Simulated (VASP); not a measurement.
Write the native input for VASP 6.6.1 that does the following.

| Property | Result |
| --- | --- |
| Task | single point |
| Functional | r2SCAN |
| Dispersion | rVV10 |
| Potentials or basis | VASP PAW PBE potentials, release 64 (Cd, Se) |
| Cutoff | 440 eV |
| k mesh | 6 × 6 × 1 |
| Occupations | gaussian, width 0.03 eV |
| Spin | no spin polarisation |
| Dipole correction | no |
| Further INCAR settings | ALGO = Normal; EDIFF = 1e-06; NBANDS = 96 |

System: CdSe.

```
Cd Se
1.0
     4.31445    0.00000    0.00000
    -2.15722    3.73642    0.00000
     0.00000    0.00000   31.70459
Cd Se
9 9
Direct
  0.00000 0.00000 0.00000
  0.33333 0.66667 0.11111
  0.66667 0.33333 0.22222
  0.00000 0.00000 0.33333
  0.33333 0.66667 0.44444
  0.66667 0.33333 0.55556
  0.00000 0.00000 0.66667
  0.33333 0.66667 0.77778
  0.66667 0.33333 0.88889
  0.00000 0.00000 0.08333
  0.33333 0.66667 0.19444
  0.66667 0.33333 0.30556
  0.00000 0.00000 0.41667
  0.33333 0.66667 0.52778
  0.66667 0.33333 0.63889
  0.00000 0.00000 0.75000
  0.33333 0.66667 0.86111
  0.66667 0.33333 0.97222
```

These files were run (other wordings do the same):

POSCAR

```
CdSe
1.0
    4.3144474833      0.0000000000      0.0000000000
   -2.1572237416      3.7364211238      0.0000000000
    0.0000000000      0.0000000000     31.7045854831
Cd Se
9 9
Direct
    0.0000000000      0.0000000000     -0.0000000175
    0.3333333333      0.6666666667      0.1111110936
    0.6666666667      0.3333333333      0.2222222047
    0.0000000000      0.0000000000      0.3333333158
    0.3333333333      0.6666666667      0.4444444269
    0.6666666667      0.3333333333      0.5555555380
    0.0000000000      0.0000000000      0.6666666491
    0.3333333333      0.6666666667      0.7777777602
    0.6666666667      0.3333333333      0.8888888713
    0.0000000000      0.0000000000      0.0833333114
    0.3333333333      0.6666666667      0.1944444225
    0.6666666667      0.3333333333      0.3055555337
    0.0000000000      0.0000000000      0.4166666448
    0.3333333333      0.6666666667      0.5277777559
    0.6666666667      0.3333333333      0.6388888670
    0.0000000000      0.0000000000      0.7499999781
    0.3333333333      0.6666666667      0.8611110892
    0.6666666667      0.3333333333      0.9722222003
```

INCAR.step1

```
PREC = Accurate
ENCUT = 440
ISMEAR = 0
SIGMA = 0.03
LREAL = False
LASPH = True
NELM = 120
NBANDS = 96
GGA = PE
ALGO = Normal
EDIFF = 1E-5
LWAVE = True
LCHARG = False
GGA_COMPAT = False
```

INCAR.step2

```
PREC = Accurate
ENCUT = 440
EDIFF = 1E-6
ISMEAR = 0
SIGMA = 0.03
LREAL = False
LASPH = True
NELM = 120
ALGO = Normal
ISIF = 2
LWAVE = False
LCHARG = False
METAGGA = R2SCAN
LMIXTAU = True
LUSE_VDW = True
IVDW_NL = 2
BPARAM = 11.95
CPARAM = 0.0093
NBANDS = 96
ISTART = 1
GGA_COMPAT = False
```

KPOINTS

```
Automatic mesh
0
Gamma
  6 6 1
```

Potentials or basis: VASP PAW PBE potentials, release 64 (Cd, Se).

Run with:

```sh
$ cat potpaw_PBE.64/Cd/POTCAR potpaw_PBE.64/Se/POTCAR > POTCAR
$ cp INCAR.step1 INCAR
$ mpirun -np 1 vasp_std > vasp.out
$ cp INCAR.step2 INCAR
$ mpirun -np 1 vasp_std > vasp.out
```

It gave:

```json
{
 "Pressure": "0.2 GPa",
 "Band gap on the k mesh": "1.01 eV"
}
```

Caveat: the PAW data sets were made with another functional, which shifts forces and pressure a little.

It took 17 min on 1 thread of Intel(R) Xeon(R) 6975P-C (Granite Rapids) (shared host), peak memory 1.3 GiB.
